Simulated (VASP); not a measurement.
# K (P6_3/mmc) in VASP: relaxation of cell and atoms with r2SCAN

Aim: the relaxation of cell and atoms of K with r2SCAN.

Program: VASP 6.6.1. These are calculated values, not measurements. Logs are shortened: lines on timing, memory, paths and dates and some standing lists are left out, and cuts for length are marked.

**1. The cell of the first run**

The structure is hexagonal, space group P6_3/mmc (No. 194). The conventional cell has a = 4.760 Å, b = 4.760 Å, c = 7.796 Å, α = 90.00°, β = 90.00°, γ = 120.00°.

This isn't the form of K at room conditions, which is bcc.

**2. Relaxation of cell and atoms, r2SCAN**

POSCAR reads:

```
K
1.0
    4.7604445855      0.0000000000      0.0000000000
   -2.3802222928      4.1226659444      0.0000000000
    0.0000000000      0.0000000000      7.7962406998
K
2
Direct
    0.3333333333      0.6666666667      0.2500000000
    0.6666666667      0.3333333333      0.7500000000
```

INCAR.step1 reads:

```
ALGO = Normal
EDIFF = 1E-4
ENCUT = 600
GGA = PE
ISMEAR = 0
LASPH = T
LCHARG = F
LREAL = F
LWAVE = T
NELM = 80
PREC = Accurate
SIGMA = 0.1
```

INCAR.step2 reads:

```
ALGO = Normal
EDIFF = 1E-6
EDIFFG = -0.01
ENCUT = 600
IBRION = 2
ISIF = 3
ISMEAR = 0
ISTART = 1
LASPH = T
LCHARG = F
LMIXTAU = T
LREAL = F
LWAVE = F
METAGGA = R2SCAN
NELM = 80
NSW = 80
PREC = Accurate
SIGMA = 0.1
```

KPOINTS reads:

```
k-points
0
Gamma
  12 12 6
```

Potentials or basis: VASP PAW PBE potentials, release 64 (K_sv).

Launch:

```
$ cat potpaw_PBE.64/K_sv/POTCAR > POTCAR
$ cp INCAR.step1 INCAR
$ mpirun -np 1 vasp_std > vasp.out
$ cp INCAR.step2 INCAR
$ mpirun -np 1 vasp_std > vasp.out
```

OUTCAR:

```text
EDIFF = 1E-6
   EDIFFG = -0.01
   ENCUT = 600
   IBRION = 2
   ISIF = 3
   ISMEAR = 0
   ISTART = 1
   LASPH = T
   LREAL = F
   METAGGA = R2SCAN
   NELM = 80
   NSW = 80
   PREC = Accurate

 ion  position               nearest neighbor table
   1  0.333  0.667  0.250-
   2  0.667  0.333  0.750-

  LATTYP: Found a hexagonal cell.
 ALAT       =     4.7604445855
 C/A-ratio  =     1.6377127304

  Lattice vectors:

 A1 = (   4.7604445855,   0.0000000000,   0.0000000000)
 A2 = (  -2.3802222928,   4.1226659444,   0.0000000000)
 A3 = (   0.0000000000,   0.0000000000,   7.7962406998)

Analysis of symmetry for initial positions (statically):
=====================================================================
 Subroutine PRICEL returns:
 Original cell was already a primitive cell.

 Routine SETGRP: Setting up the symmetry group for a
 hexagonal supercell.

 Subroutine GETGRP returns: Found 24 space group operations
 (whereof 12 operations were pure point group operations)
 out of a pool of 24 trial point group operations.

The static configuration has the point symmetry D_3d.
 The point group associated with its full space group is D_6h.

Analysis of symmetry for dynamics (positions and initial velocities):
=====================================================================
 Subroutine PRICEL returns:
 Original cell was already a primitive cell.

 Routine SETGRP: Setting up the symmetry group for a
 hexagonal supercell.

 Subroutine GETGRP returns: Found 24 space group operations
 (whereof 12 operations were pure point group operations)
 out of a pool of 24 trial point group operations.

The dynamic configuration has the point symmetry D_3d.
 The point group associated with its full space group is D_6h.

 Subroutine INISYM returns: Found 24 space group operations
 (whereof 12 operations are pure point group operations),
 and found     1 'primitive' translations

----------------------------------------------------------------------------------------

                                     Primitive cell

  volume of cell :     153.0069

  direct lattice vectors                    reciprocal lattice vectors
     4.760444586  0.000000000  0.000000000     0.210064414  0.121280746  0.000000000
    -2.380222293  4.122665944  0.000000000     0.000000000  0.242561491  0.000000000
     0.000000000  0.000000000  7.796240700     0.000000000  0.000000000  0.128266948

  length of vectors
     4.760444586  4.760444586  7.796240700     0.242561491  0.242561491  0.128266948

  position of ions in fractional coordinates (direct lattice)
     0.333333333  0.666666667  0.250000000
     0.666666667  0.333333333  0.750000000

  ion indices of the primitive-cell ions
   primitive index   ion index
                 1           1
                 2           2

----------------------------------------------------------------------------------------

 KPOINTS: k-points

Automatic generation of k-mesh.
 Grid dimensions read from file:
 generate k-points for:   12   12    6

 Generating k-lattice:

  Cartesian coordinates                     Fractional coordinates (reciprocal lattice)
     0.017505368  0.010106729  0.000000000     0.083333333 -0.000000000  0.000000000
     0.000000000  0.020213458  0.000000000     0.000000000  0.083333333  0.000000000
     0.000000000  0.000000000  0.021377825     0.000000000  0.000000000  0.166666667

  Length of vectors
     0.020213458  0.020213458  0.021377825

  Shift w.r.t. Gamma in fractional coordinates (k-lattice)
     0.000000000  0.000000000  0.000000000

 Subroutine IBZKPT returns following result:
 ===========================================

 Found     76 irreducible k-points:

 Following reciprocal coordinates:
            Coordinates               Weight
  0.000000  0.000000  0.000000      1.000000
  0.083333  0.000000  0.000000      6.000000
  0.166667  0.000000  0.000000      6.000000
  0.250000 -0.000000  0.000000      6.000000
  0.333333 -0.000000  0.000000      6.000000
  0.416667 -0.000000  0.000000      6.000000
[... 16 lines left out ...]
  0.250000 -0.000000  0.166667     12.000000
  0.333333 -0.000000  0.166667     12.000000
 [... further k-points ...]
   k-points           NKPTS =     76   k-points in BZ     NKDIM =     76   number of bands    NBANDS=     13
   number of dos      NEDOS =    301   number of ions     NIONS =      2
   total plane-waves  NPLWV = 102400
   dimension x,y,z NGX =    40 NGY =   40 NGZ =   64
   dimension x,y,z NGXF=    80 NGYF=   80 NGZF=  128
   ions per type =               2
   NGX,Y,Z   is equivalent  to a cutoff of  13.97, 13.97, 13.65 a.u.
   NGXF,Y,Z  is equivalent  to a cutoff of  27.94, 27.94, 27.29 a.u.
 SYSTEM =  unknown system
   PREC   = accura    normal or accurate (medium, high low for compatibility)
   ISTART =      1    job   : 0-new  1-cont  2-samecut
   ICHARG =      0    charge: 1-file 2-atom 10-const
   ISPIN  =      1    spin polarized calculation?
   LNONCOLLINEAR =      F non collinear calculations
   LSORBIT =      F    spin-orbit coupling
   LASPH  =      T    aspherical Exc in radial PAW
   ENCUT  =  600.0 eV  44.10 Ry    6.64 a.u.   9.51  9.51 15.57*2*pi/ulx,y,z
   NELM   =     80;   NELMIN=  2; NELMDL=  0     # of ELM steps
   EDIFF  = 0.1E-05   stopping-criterion for ELM
   LREAL  =      F    real-space projection
   EDIFFG = -.1E-01   stopping-criterion for IOM
   NSW    =     80    number of steps for IOM
   IBRION =      2    ionic relax: 0-MD 1-quasi-New 2-CG
   NFREE  =      1    steps in history (QN), initial steepest desc. (CG)
   ISIF   =      3    stress and relaxation
   ISYM   =      2    0-nonsym 1-usesym 2-fastsym
   POTIM  = 0.5000    time-step for ionic-motion
   TEBEG  =    0.0;   TEEND  =   0.0 temperature during run
   PSTRESS=    0.0 pullay stress
   NELECT =      18.0000    total number of electrons
   NUPDOWN=      -1.0000    fix difference up-down
   EMIN   =  10.00;   EMAX   =-10.00  energy-range for DOS
   EFERMI =   0.00;   METHOD = LEGACY
   ISMEAR =     0;   SIGMA  =   0.10  broadening in eV -4-tet -1-fermi 0-gaus
   EFERMI_NEDOS =   21; number of points for ismear=-14 and -15
   IALGO  =     38    algorithm
   IMIX   =      4    mixing-type and parameters
     AMIX     =   0.40;   BMIX     =  1.00
     AMIX_MAG =   1.60;   BMIX_MAG =  1.00
  volume/ion in A,a.u.               =      76.50       516.27
  Fermi-wavevector in a.u.,A,eV,Ry     =   0.802162  1.515866  8.754855  0.643464
  Thomas-Fermi vector in A             =   1.909787
   LORBIT       =      0    0 simple, 1 ext, 2 COOP (PROOUT), +10 PAW based schemes
   METAGGA = R2SCAN    functional components
   LHFCALC =     F    Hartree Fock is set to
   AEXX    =    0.0000 exact exchange contribution
   IVDW    =     0    specifies the selected vdW correction
   LEPSILON=     F    determine dielectric tensor
   LRPA    =     F    only Hartree local field effects (RPA)
 conjugate gradient relaxation of ions
 non-spin polarized calculation
 Gauss-broadening in eV      SIGMA  =   0.10
  energy-cutoff  :      600.00
  volume of cell :      153.01
 maximum number of plane-waves:      5149
 NGX is ok and might be reduce to    40
   NGX = 19   NGY = 19   NGZ = 31

 number of electron      18.0000001 magnetization

 Free energy of the ion-electron system (eV)
  ---------------------------------------------------
  ext. energy  EPLUGINS =         0.00000000
  ---------------------------------------------------
  free energy    TOTEN  =       -12.02961900 eV

  energy without entropy =      -12.02236512  energy(sigma->0) =      -12.02599206

 E-fermi :  -0.1747     XC(G=0):  -5.8124

 val. band max:       -0.1917718804   @ k =   0.4167   0.0833   0.1667
 cond. band min:      -0.1701406072   @ k =   0.3333   0.1667   0.3333
 fundamental gap:      0.0216312731
 Fermi energy:        -0.1746691518

 k-point     1 :       0.0000    0.0000    0.0000
  band No.  band energies     occupation
      1     -33.8253      2.00000
      2     -33.8221      2.00000
      3     -16.5593      2.00000
      4     -16.5084      2.00000
      5     -16.5084      2.00000
      6     -16.5003      2.00000
      7     -16.5003      2.00000
      8     -16.4998      2.00000
      9      -2.4028      2.00000
     10       0.2930      0.00000
     11       0.3100      0.00000
     12       4.3213      0.00000
     13       4.3215      0.00000

 k-point     2 :       0.0833    0.0000    0.0000
  band No.  band energies     occupation
      1     -33.8251      2.00000
      2     -33.8220      2.00000
      3     -16.5580      2.00000
      4     -16.5114      2.00000
      5     -16.5094      2.00000
      6     -16.5035      2.00000
      7     -16.5008      2.00000
      8     -16.5003      2.00000
      9      -2.3275      2.00000
     10       0.3525      0.00000
     11       0.3688      0.00000
     12       3.9109      0.00000
     13       4.3533      0.00000

 k-point     3 :       0.1667    0.0000    0.0000
  band No.  band energies     occupation
      1     -33.8246      2.00000
      2     -33.8217      2.00000
      3     -16.5541      2.00000
      4     -16.5198      2.00000
      5     -16.5120      2.00000
      6     -16.5119      2.00000
      7     -16.5023      2.00000
      8     -16.5018      2.00000
      9      -2.1042      2.00000
     10       0.4804      0.00000
     11       0.5890      0.00000
     12       3.2448      0.00000
     13       4.0082      0.00000
[... 305 lines left out ...]
 k-point    23 :       0.2500   -0.0000    0.1667
  band No.  band energies     occupation
      1     -33.8236      2.00000
      2     -33.8215      2.00000
      3     -16.5475      2.00000
      4     -16.5293      2.00000
      5     -16.5253      2.00000
      6     -16.5146      2.00000
      7     -16.5055      2.00000
      8     -16.5051      2.00000
      9      -1.6606      2.00000
     10       0.1002      0.00010
     11       1.5378      0.00000
     12       2.5478      0.00000
     13       3.4093      0.00000

 k-point    24 :       0.3333   -0.0000    0.1667
  band No.  band energies     occupation
      1     -33.8228      2.00000
      2     -33.8212      2.00000
      3     -16.5480      2.00000
      4     -16.5379      2.00000
      5     -16.5330      2.00000
      6     -16.5179      2.00000
      7     -16.5083      2.00000
      8     -16.5073      2.00000
      9      -1.1719      2.00000
     10       0.4960      0.00000
     11       1.5466      0.00000
     12       2.0153      0.00000
     13       2.8844      0.00000

 [... further k-points ...]

------------------------ aborting loop because EDIFF is reached ----------------------------------------

  FORCE on cell =-STRESS in cart. coord.  units (eV):
  Direction    XX          YY          ZZ          XY          YZ          ZX
  --------------------------------------------------------------------------------------
  -------------------------------------------------------------------------------------
  Total        0.0151423      0.0151423      0.0099709     -0.0000000      0.0000000      0.0000000
  in kB        0.1585590      0.1585590      0.1044079     -0.0000000      0.0000000      0.0000000
  external PRESSURE =       0.1405086 kB  Pullay stress =       0.0000000 kB

 VOLUME and BASIS-vectors are now :
 -----------------------------------------------------------------------------
  energy-cutoff  :      600.00
  volume of cell :      153.01
      direct lattice vectors                 reciprocal lattice vectors
     4.760444586  0.000000000  0.000000000     0.210064414  0.121280746  0.000000000
    -2.380222293  4.122665944  0.000000000     0.000000000  0.242561491  0.000000000
     0.000000000  0.000000000  7.796240700     0.000000000  0.000000000  0.128266948

 POSITION                                       TOTAL-FORCE (eV/Angst)
 -----------------------------------------------------------------------------------
     -0.00000      2.74844      1.94906         0.000000      0.000000     -0.000000
      2.38022      1.37422      5.84718        -0.000000     -0.000000      0.000000
 -----------------------------------------------------------------------------------
    total drift:                               -0.000000      0.000000     -0.000000

  FREE ENERGIE OF THE ION-ELECTRON SYSTEM (eV)
  ---------------------------------------------------
  free  energy   TOTEN  =       -12.0296189994 eV

  energy  without entropy=      -12.0223651153  energy(sigma->0) =      -12.02599206

 reached required accuracy - stopping structural energy minimisation
```

It took 17 min on 1 thread of Oxide Virtual Turin-like, shared host; peak memory 0.41 GiB.

What came out:

```
Free energy             : -12.0296 eV
Pressure after relaxing : 0.0 GPa
Band gap on the k mesh  : zero (bands 9 and 10 overlap by 2.74 eV)
```

Final structure:
```yaml
crystal:
  lattice:
    - [4.76044, 0.00000, 0.00000]
    - [-2.38022, 4.12267, 0.00000]
    - [0.00000, 0.00000, 7.79624]
  atoms:
    - { symbol: K, position: [0.33333, 0.66667, 0.25000] }
    - { symbol: K, position: [0.66667, 0.33333, 0.75000] }
```

Levels at points of the mesh, in eV from the Fermi level:
```
           k point  band 6  band 7  band 8  band 9  band 10  band 11  band 12  band 13
(0.00, 0.00, 0.00)  -16.33  -16.33  -16.33   -2.23     0.47     0.48     4.50     4.50
(0.50, 0.00, 0.00)  -16.35  -16.34  -16.33    0.22     0.23     1.77     2.18     2.45
(0.00, 0.00, 0.50)  -16.33  -16.33  -16.33   -1.49    -1.49     2.98     2.98     4.55
(0.50, 0.00, 0.50)  -16.34  -16.34  -16.34    0.73     0.73     0.89     0.89     3.39
```

Caveat: the PAW data sets were made with another functional, which shifts forces and pressure a little.

The gap in the log of VASP goes by the Fermi energy; the results here count the filled bands.